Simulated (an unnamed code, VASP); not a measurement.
Two plane-wave programs on AgIr2

```
Ag Ir
1.0
    -1.37555    1.89579    4.65304
     1.37555   -1.89579    4.65304
     1.37555    1.89579   -4.65304
Ag Ir
1 2
Direct
  0.00000 0.00000 0.00000
  0.69067 0.69067 0.00000
  0.30933 0.30933 0.00000
```

Alike in both runs: functional PBE; k mesh 20 × 20 × 20; occupations gaussian, width 0.1 eV; no spin polarisation.

The unnamed code relaxed the structure, and its values are those at the end. VASP's run is a single point on that final structure, the one shown.

|  | VASP | unnamed code |
| --- | --- | --- |
| version | VASP 6.6.1 | unnamed code |
| potentials or method | VASP PAW PBE potentials, release 64 (Ag, Ir) | scalar-relativistic, plane waves, PAW |
| plane-wave cutoff (eV) | 520 | 420 |
| valence electrons in the cell | 29 | 53 |

The unnamed code gave:

* gap on the k mesh at the Fermi level (eV): none
* pressure (GPa): 0.0
* rms of the force components (eV/Å): 0.000

Which values does VASP return?

gap on the k mesh at the Fermi level (eV): none; pressure (GPa): 0.2; rms of the force components (eV/Å): 0.012.

A gap of «none» marks a metal or a gap that the smearing closes. VASP's potentials hold 29 valence electrons a cell and the unnamed code's 53, so a difference there can come from the potentials and not from the codes.

Spin-orbit coupling is off throughout.

Run times:

|  | unnamed code | VASP |
| --- | --- | --- |
| wall time | 6.8 min | not given |
| run on | 1 thread | 1 core |
| processor | Arm Neoverse V2 | AMD EPYC 7R32 (Zen 2) |
| launch command | `dft run input.yaml --threads 1 --pin off --max-ram 2560MiB --backend cpu --events-out ev --progress --plain --runs-dir out` | `mpirun -np 1 vasp_std > vasp.out` |

Each run was timed once on a host shared with other jobs, which can slow it. The unnamed code's time covers its whole relaxation, of 6 steps. The unnamed code was a development build.
